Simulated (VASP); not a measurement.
# Zr (P6_3/mmc) in VASP: single point with PBE

Aim: the single point of Zr with PBE.

Everything below comes from runs of VASP 6.6.1. Logs are shortened: lines on timing, memory, paths and dates and some standing lists are left out, and cuts for length are marked.

## (1) The cell of the first run

Symmetry: P6_3/mmc, No. 194, hexagonal system. Conventional cell: a = 3.232 Å, b = 3.232 Å, c = 5.172 Å, α = 90.00°, β = 90.00°, γ = 120.00°. Zr (site symmetry -6m2) has 12 Zr at 3.19 to 3.23 Å within 4.2 Å.

## (2) Single point, PBE

INCAR reads:

```
  ALGO = Normal
  EDIFF = 1E-6
  ENCUT = 500
  GGA = PE
  GGA_COMPAT = F
  ISIF = 2
  ISMEAR = 0
  LASPH = T
  LCHARG = T
  LELF = T
  LREAL = F
  LVHAR = T
  LWAVE = F
  NBANDS = 19
  NELM = 120
  PREC = Accurate
  SIGMA = 0.1
```

KPOINTS reads:

```
k-points
0
Gamma
  15 15 8
```

POSCAR reads:

```
Zr
1.0
    3.2317372899      0.0000000000      0.0000000000
   -1.6158686449      2.7987665914      0.0000000000
    0.0000000000      0.0000000000      5.1719859836
Zr
2
Direct
    0.3333333333      0.6666666667      0.2500000000
    0.6666666667      0.3333333333      0.7500000000
```

Potentials or basis: VASP PAW PBE potentials, release 64 (Zr_sv).

Command:

```console
$ cat potpaw_PBE.64/Zr_sv/POTCAR > POTCAR
$ mpirun -np 1 vasp_std > vasp.out
```

OUTCAR:

```text
EDIFF = 1E-6
   ENCUT = 500
   GGA = PE
   ISIF = 2
   ISMEAR = 0
   LASPH = T
   LREAL = F
   NELM = 120
   PREC = Accurate

 ion  position               nearest neighbor table
   1  0.333  0.667  0.250-   2 3.19   2 3.19   2 3.19   2 3.19   2 3.19   2 3.19
   2  0.667  0.333  0.750-   1 3.19   1 3.19   1 3.19   1 3.19   1 3.19   1 3.19

  LATTYP: Found a hexagonal cell.
 ALAT       =     3.2317372899
 C/A-ratio  =     1.6003732728

  Lattice vectors:

 A1 = (   3.2317372899,   0.0000000000,   0.0000000000)
 A2 = (  -1.6158686449,   2.7987665914,   0.0000000000)
 A3 = (   0.0000000000,   0.0000000000,   5.1719859836)

Analysis of symmetry for initial positions (statically):
=====================================================================
 Subroutine PRICEL returns:
 Original cell was already a primitive cell.

 Routine SETGRP: Setting up the symmetry group for a
 hexagonal supercell.

 Subroutine GETGRP returns: Found 24 space group operations
 (whereof 12 operations were pure point group operations)
 out of a pool of 24 trial point group operations.

The static configuration has the point symmetry D_3d.
 The point group associated with its full space group is D_6h.

Analysis of symmetry for dynamics (positions and initial velocities):
=====================================================================
 Subroutine PRICEL returns:
 Original cell was already a primitive cell.

 Routine SETGRP: Setting up the symmetry group for a
 hexagonal supercell.

 Subroutine GETGRP returns: Found 24 space group operations
 (whereof 12 operations were pure point group operations)
 out of a pool of 24 trial point group operations.

The dynamic configuration has the point symmetry D_3d.
 The point group associated with its full space group is D_6h.

 Subroutine INISYM returns: Found 24 space group operations
 (whereof 12 operations are pure point group operations),
 and found     1 'primitive' translations

----------------------------------------------------------------------------------------

                                     Primitive cell

  volume of cell :      46.7800

  direct lattice vectors                    reciprocal lattice vectors
     3.231737290  0.000000000  0.000000000     0.309431092  0.178650124  0.000000000
    -1.615868645  2.798766591  0.000000000     0.000000000  0.357300249  0.000000000
     0.000000000  0.000000000  5.171985984     0.000000000  0.000000000  0.193349325

  length of vectors
     3.231737290  3.231737290  5.171985984     0.357300249  0.357300249  0.193349325

  position of ions in fractional coordinates (direct lattice)
     0.333333333  0.666666667  0.250000000
     0.666666667  0.333333333  0.750000000

  ion indices of the primitive-cell ions
   primitive index   ion index
                 1           1
                 2           2

----------------------------------------------------------------------------------------

 KPOINTS: k-points

Automatic generation of k-mesh.
 Grid dimensions read from file:
 generate k-points for:   15   15    8

 Generating k-lattice:

  Cartesian coordinates                     Fractional coordinates (reciprocal lattice)
     0.020628739  0.011910008  0.000000000     0.066666667  0.000000000  0.000000000
     0.000000000  0.023820017  0.000000000     0.000000000  0.066666667  0.000000000
     0.000000000  0.000000000  0.024168666     0.000000000  0.000000000  0.125000000

  Length of vectors
     0.023820017  0.023820017  0.024168666

  Shift w.r.t. Gamma in fractional coordinates (k-lattice)
     0.000000000  0.000000000  0.000000000

 Subroutine IBZKPT returns following result:
 ===========================================

 Found    135 irreducible k-points:

 Following reciprocal coordinates:
            Coordinates               Weight
  0.000000  0.000000  0.000000      1.000000
  0.066667 -0.000000  0.000000      6.000000
  0.133333  0.000000  0.000000      6.000000
  0.200000  0.000000  0.000000      6.000000
  0.266667  0.000000  0.000000      6.000000
  0.333333  0.000000  0.000000      6.000000
[... 16 lines left out ...]
  0.333333  0.200000  0.000000     12.000000
  0.400000  0.200000  0.000000      6.000000
 [... further k-points ...]
   k-points           NKPTS =    135   k-points in BZ     NKDIM =    135   number of bands    NBANDS=     19
   number of dos      NEDOS =    301   number of ions     NIONS =      2
   total plane-waves  NPLWV =  23040
   dimension x,y,z NGX =    24 NGY =   24 NGZ =   40
   dimension x,y,z NGXF=    48 NGYF=   48 NGZF=   80
   ions per type =               2
   NGX,Y,Z   is equivalent  to a cutoff of  12.35, 12.35, 12.86 a.u.
   NGXF,Y,Z  is equivalent  to a cutoff of  24.69, 24.69, 25.71 a.u.
 SYSTEM =  unknown system
   PREC   = accura    normal or accurate (medium, high low for compatibility)
   ISTART =      0    job   : 0-new  1-cont  2-samecut
   ICHARG =      2    charge: 1-file 2-atom 10-const
   ISPIN  =      1    spin polarized calculation?
   LNONCOLLINEAR =      F non collinear calculations
   LSORBIT =      F    spin-orbit coupling
   LASPH  =      T    aspherical Exc in radial PAW
   ENCUT  =  500.0 eV  36.75 Ry    6.06 a.u.   5.89  5.89  9.43*2*pi/ulx,y,z
   NELM   =    120;   NELMIN=  2; NELMDL= -5     # of ELM steps
   EDIFF  = 0.1E-05   stopping-criterion for ELM
   LREAL  =      F    real-space projection
   EDIFFG = 0.1E-04   stopping-criterion for IOM
   NSW    =      0    number of steps for IOM
   IBRION =     -1    ionic relax: 0-MD 1-quasi-New 2-CG
   NFREE  =      0    steps in history (QN), initial steepest desc. (CG)
   ISIF   =      2    stress and relaxation
   ISYM   =      2    0-nonsym 1-usesym 2-fastsym
   POTIM  = 0.5000    time-step for ionic-motion
   TEBEG  =    0.0;   TEEND  =   0.0 temperature during run
   PSTRESS=    0.0 pullay stress
   NELECT =      24.0000    total number of electrons
   NUPDOWN=      -1.0000    fix difference up-down
   EMIN   =  10.00;   EMAX   =-10.00  energy-range for DOS
   EFERMI =   0.00;   METHOD = LEGACY
   ISMEAR =     0;   SIGMA  =   0.10  broadening in eV -4-tet -1-fermi 0-gaus
   EFERMI_NEDOS =   21; number of points for ismear=-14 and -15
   IALGO  =     38    algorithm
   IMIX   =      4    mixing-type and parameters
     AMIX     =   0.40;   BMIX     =  1.00
     AMIX_MAG =   1.60;   BMIX_MAG =  1.00
  volume/ion in A,a.u.               =      23.39       157.84
  Fermi-wavevector in a.u.,A,eV,Ry     =   1.310565  2.476609 23.369102  1.717581
  Thomas-Fermi vector in A             =   2.441087
   LORBIT       =      0    0 simple, 1 ext, 2 COOP (PROOUT), +10 PAW based schemes
   GGA     = PE    functional components
   LHFCALC =     F    Hartree Fock is set to
   AEXX    =    0.0000 exact exchange contribution
   IVDW    =     0    specifies the selected vdW correction
   LEPSILON=     F    determine dielectric tensor
   LRPA    =     F    only Hartree local field effects (RPA)
 non-spin polarized calculation
 Gauss-broadening in eV      SIGMA  =   0.10
  energy-cutoff  :      500.00
  volume of cell :       46.78
 maximum number of plane-waves:      1204
 NGX is ok and might be reduce to    24

 number of electron      24.0000001 magnetization

 Free energy of the ion-electron system (eV)
  ---------------------------------------------------
  ext. energy  EPLUGINS =         0.00000000
  ---------------------------------------------------
  free energy    TOTEN  =       -17.04611298 eV

  energy without entropy =      -17.03618997  energy(sigma->0) =      -17.04115147

 E-fermi :   8.9620     XC(G=0): -11.0608

 val. band max:        8.9586255143   @ k =   0.1333   0.0000   0.1250
 cond. band min:       8.9644173019   @ k =   0.2667   0.2000   0.5000
 fundamental gap:      0.0057917876
 Fermi energy:         8.9620482122

 k-point     1 :       0.0000    0.0000    0.0000
  band No.  band energies     occupation
      1     -39.9038      2.00000
      2     -39.7551      2.00000
      3     -18.4150      2.00000
      4     -17.5556      2.00000
      5     -17.5556      2.00000
      6     -17.4332      2.00000
[... 11 lines left out ...]
     18      11.1033      0.00000
     19      13.3575      0.00000

 k-point     2 :       0.0667   -0.0000    0.0000
  band No.  band energies     occupation
      1     -39.8988      2.00000
      2     -39.7529      2.00000
      3     -18.4016      2.00000
      4     -17.5857      2.00000
      5     -17.5654      2.00000
      6     -17.4509      2.00000
[... 11 lines left out ...]
     18      10.9930      0.00000
     19      13.4388      0.00000

 k-point     3 :       0.1333    0.0000    0.0000
  band No.  band energies     occupation
      1     -39.8844      2.00000
      2     -39.7470      2.00000
      3     -18.3626      2.00000
      4     -17.6709      2.00000
      5     -17.5926      2.00000
      6     -17.5380      2.00000
[... 11 lines left out ...]
     18      10.9182      0.00000
     19      13.6241      0.00000

 k-point     4 :       0.2000    0.0000    0.0000
  band No.  band energies     occupation
      1     -39.8627      2.00000
      2     -39.7387      2.00000
      3     -18.3013      2.00000
      4     -17.7963      2.00000
      5     -17.6622      2.00000
      6     -17.6311      2.00000
[... 11 lines left out ...]
     18      11.4272      0.00000
     19      13.8238      0.00000

 k-point     5 :       0.2667    0.0000    0.0000
  band No.  band energies     occupation
      1     -39.8365      2.00000
      2     -39.7303      2.00000
      3     -18.2236      2.00000
      4     -17.9400      2.00000
      5     -17.7995      2.00000
      6     -17.6738      2.00000
[... 11 lines left out ...]
     18      12.0879      0.00000
     19      13.9858      0.00000

 k-point     6 :       0.3333    0.0000    0.0000
  band No.  band energies     occupation
      1     -39.8097      2.00000
      2     -39.7239      2.00000
      3     -18.1376      2.00000
      4     -18.0765      2.00000
      5     -17.9263      2.00000
      6     -17.7133      2.00000
[... 11 lines left out ...]
     18      12.8347      0.00000
     19      14.0962      0.00000

 k-point     7 :       0.4000   -0.0000    0.0000
  band No.  band energies     occupation
      1     -39.7865      2.00000
      2     -39.7211      2.00000
      3     -18.1823      2.00000
      4     -18.0555      2.00000
      5     -18.0226      2.00000
      6     -17.7435      2.00000
[... 11 lines left out ...]
     18      13.5700      0.00000
     19      14.1606      0.00000

 k-point     8 :       0.4667    0.0000    0.0000
  band No.  band energies     occupation
      1     -39.7720      2.00000
      2     -39.7212      2.00000
      3     -18.2399      2.00000
      4     -18.0744      2.00000
      5     -17.9990      2.00000
      6     -17.7598      2.00000
[... 256 lines left out ...]
 k-point    20 :       0.4000    0.1333    0.0000
  band No.  band energies     occupation
      1     -39.7646      2.00000
      2     -39.7219      2.00000
      3     -18.2067      2.00000
      4     -18.0455      2.00000
      5     -17.9689      2.00000
      6     -17.8214      2.00000
[... 11 lines left out ...]
     18      13.9275      0.00000
     19      15.0923      0.00000

 k-point    21 :       0.2000    0.2000    0.0000
  band No.  band energies     occupation
      1     -39.8029      2.00000
      2     -39.7226      2.00000
      3     -18.1152      2.00000
      4     -18.0032      2.00000
      5     -17.9830      2.00000
      6     -17.7252      2.00000
[... 11 lines left out ...]
     18      13.5651      0.00000
     19      13.8038      0.00000

 k-point    22 :       0.2667    0.2000    0.0000
  band No.  band energies     occupation
      1     -39.7804      2.00000
      2     -39.7207      2.00000
      3     -18.0931      2.00000
      4     -18.0337      2.00000
      5     -18.0148      2.00000
      6     -17.7936      2.00000
[... 11 lines left out ...]
     18      13.7738      0.00000
     19      14.4272      0.00000

 k-point    23 :       0.3333    0.2000    0.0000
  band No.  band energies     occupation
      1     -39.7622      2.00000
      2     -39.7221      2.00000
      3     -18.1539      2.00000
      4     -18.0190      2.00000
      5     -17.9596      2.00000
      6     -17.8587      2.00000
[... 11 lines left out ...]
     18      13.7518      0.00000
     19      15.1118      0.00000

 k-point    24 :       0.4000    0.2000    0.0000
  band No.  band energies     occupation
      1     -39.7543      2.00000
      2     -39.7241      2.00000
      3     -18.1751      2.00000
      4     -18.0139      2.00000
      5     -17.9237      2.00000
      6     -17.8890      2.00000
[... 11 lines left out ...]
     18      13.7435      0.00000
     19      15.3221      0.00000

 [... further k-points ...]
[... 5 lines left out ...]
  --------------------------------------------------------------------------------------
  -------------------------------------------------------------------------------------
  Total        0.0113482      0.0113482      0.0032069      0.0000000      0.0000000      0.0000000
  in kB        0.3886675      0.3886675      0.1098347      0.0000000      0.0000000      0.0000000
  external PRESSURE =       0.2957232 kB  Pullay stress =       0.0000000 kB

 VOLUME and BASIS-vectors are now :
 -----------------------------------------------------------------------------
  energy-cutoff  :      500.00
  volume of cell :       46.78
      direct lattice vectors                 reciprocal lattice vectors
     3.231737290  0.000000000  0.000000000     0.309431092  0.178650124  0.000000000
    -1.615868645  2.798766591  0.000000000     0.000000000  0.357300249  0.000000000
     0.000000000  0.000000000  5.171985984     0.000000000  0.000000000  0.193349325

 POSITION                                       TOTAL-FORCE (eV/Angst)
 -----------------------------------------------------------------------------------
     -0.00000      1.86584      1.29300         0.000000      0.000000      0.000000
      1.61587      0.93292      3.87899        -0.000000      0.000000      0.000000
 -----------------------------------------------------------------------------------
    total drift:                                0.000000     -0.000000      0.000000

  FREE ENERGIE OF THE ION-ELECTRON SYSTEM (eV)
  ---------------------------------------------------
  free  energy   TOTEN  =       -17.0461129752 eV

  energy  without entropy=      -17.0361899670  energy(sigma->0) =      -17.04115147
```

Wall time 44 s (1 thread of Intel Xeon (Emerald Rapids), shared host); peak memory 0.22 GiB.

What came out:

```
Free energy            : -17.0461 eV
Pressure               : 0.0 GPa
Band gap on the k mesh : zero (bands 12 and 13 overlap by 1.18 eV)
```

Levels at points of the mesh, in eV from the Fermi level:
| k point | band 10 | band 11 | band 12 | band 13 | band 14 | band 15 |
| --- | --- | --- | --- | --- | --- | --- |
| (0.00, 0.00, 0.00) | -3.04 | 0.85 | 0.85 | 0.95 | 1.09 | 1.53 |
| (0.00, 0.00, 0.50) | -3.98 | 0.00 | 0.00 | 0.77 | 0.77 | 0.77 |
